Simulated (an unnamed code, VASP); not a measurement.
Two plane-wave programs on TiH

Contents of POSCAR:

```
TiH
1.0
    2.9474900000      0.0000000000      0.0000000000
    0.0000000000      2.9474900000      0.0000000000
    0.0000000000      0.0000000000      4.5681400000
Ti H
2 2
Direct
    0.5087100000      0.0064800000      0.5083325196
    0.9923500000      0.4862000000      0.0004100000
    0.0146500000      0.0155100000      0.2485000000
    0.0030900000      0.0058600000      0.7455500000
```

INCAR.step1

```
SYSTEM = TiH
PREC = Accurate
ENCUT = 520
ISMEAR = -1
SIGMA = 0.1
LREAL = .FALSE.
LASPH = .TRUE.
NELM = 100
NBANDS = 21
GGA = PE
ALGO = Normal
EDIFF = 1E-4
LWAVE = .TRUE.
LCHARG = .FALSE.
```

File INCAR.step2:

```
SYSTEM = TiH
PREC = Accurate
ENCUT = 520
EDIFF = 1E-7
ISMEAR = -1
SIGMA = 0.1
LREAL = .FALSE.
LASPH = .TRUE.
NELM = 100
ALGO = Normal
ISIF = 2
LWAVE = .FALSE.
LCHARG = .FALSE.
METAGGA = R2SCAN
LMIXTAU = .TRUE.
NBANDS = 21
ISTART = 1
```

File KPOINTS:

```
regular mesh
0
G
  5 5 4
  0 0 0
```

Input for the unnamed code:

```yaml
crystal:
  lattice:
    - [2.94749, 0.0, 0.0]
    - [0.0, 2.94749, 0.0]
    - [0.0, 0.0, 4.56814]
  atoms:
    - { symbol: Ti, position: [0.50871, 0.00648, 0.5083325196250553] }
    - { symbol: Ti, position: [0.99235, 0.4862, 0.00041] }
    - { symbol: H, position: [0.01465, 0.01551, 0.2485] }
    - { symbol: H, position: [0.00309, 0.00586, 0.74555] }
basis:
  ecutwfc: 650.0
  xc_grid: 2
kpoints:
  mp_grid:
    grid: [5, 5, 4]
hamiltonian:
  xc: r2scan
scf:
  convergence:
    dr2_threshold: 1.0e-09
  occupations:
    method: fermi_dirac
output:
  forces: true
  stress: true
```

Alike in both runs: task single point; functional r2SCAN; k mesh 5 × 5 × 4; no spin polarisation.

|  | VASP | unnamed code |
| --- | --- | --- |
| version | VASP 6.6.1 | unnamed code |
| potentials or method | VASP PAW PBE potentials, release 64 (Ti_sv, H), cutoff 520 eV | plane waves, PAW |
| occupations | fermi-dirac, width 0.1 eV | fermi-dirac |
| valence electrons in the cell | 26 | 26 |

The unnamed code gave:

* pressure (GPa): 0.0
* traceless stress, the component that is largest in VASP (GPa): 0.90
* rms of the force components (eV/Å): 0.334

Task: What did VASP give for the same quantities?

Result: Pressure (GPa): 0.5; traceless stress, the component that is largest in VASP (GPa): 0.90; rms of the force components (eV/Å): 0.336.

VASP's potentials were made for PBE, not for r2SCAN. Atom by atom the forces differ by 0.003 eV/Å (rms over components). The unnamed code's warnings: stress scf threshold loose.

The k mesh is coarse, so the values compare programs but aren't converged.
